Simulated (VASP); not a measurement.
Crystal: Ga3H.

```
Ga H
1.0
     0.00000    3.04163    3.04163
     3.04163    0.00000    3.04163
     3.04163    3.04163    0.00000
Ga H
3 1
Direct
  0.00000 0.00000 0.00000
  0.25000 0.25000 0.25000
  0.75000 0.75000 0.75000
  0.50000 0.50000 0.50000
```

The cell was generated, and may not be a known phase.

| Quantity | Value |
| --- | --- |
| Program | VASP 6.6.1 |
| Task | relaxation of cell and atoms |
| Functional | PBE |
| Potentials or basis | VASP PAW PBE potentials, release 64 (Ga_d, H) |
| Cutoff | 600 eV |
| k mesh | 6 × 6 × 6 |
| Occupations | gaussian, width 0.1 eV |
| Spin | no spin polarisation |

At the start: pressure 6.5 GPa; volume 14.07 Å³/atom.

Problem. Where does the relaxation end?

Solution. Over 3 steps the energy falls by 27.0 meV/atom and the volume is 15.53 Å³/atom (+10.4 %); space group Fm-3m (No. 225, to 0.1 Å) before and after.

The path:
```
step  energy change (eV)  largest force (eV/Å)  pressure (GPa)  volume (Å³)
   1              0.0000                0.0000            6.51        56.28
   2             -0.1053                0.0000            0.91        61.07
   3             -0.1082                0.0000            0.03        62.14
```

Final structure:
```
CELL_PARAMETERS angstrom
0.00000 3.14371 3.14371
3.14371 0.00000 3.14371
3.14371 3.14371 0.00000
ATOMIC_POSITIONS crystal
Ga 0.00000 0.00000 0.00000
Ga 0.25000 0.25000 0.25000
Ga 0.75000 0.75000 0.75000
H 0.50000 0.50000 0.50000
```

Time and hardware: the PBE cell relaxation behind this (4 atoms in its input) took 2.7 min of wall time on one MPI rank of Intel Xeon 8259CL. Command: `mpirun -np 1 vasp_std > vasp.out`. The host was shared with other jobs.
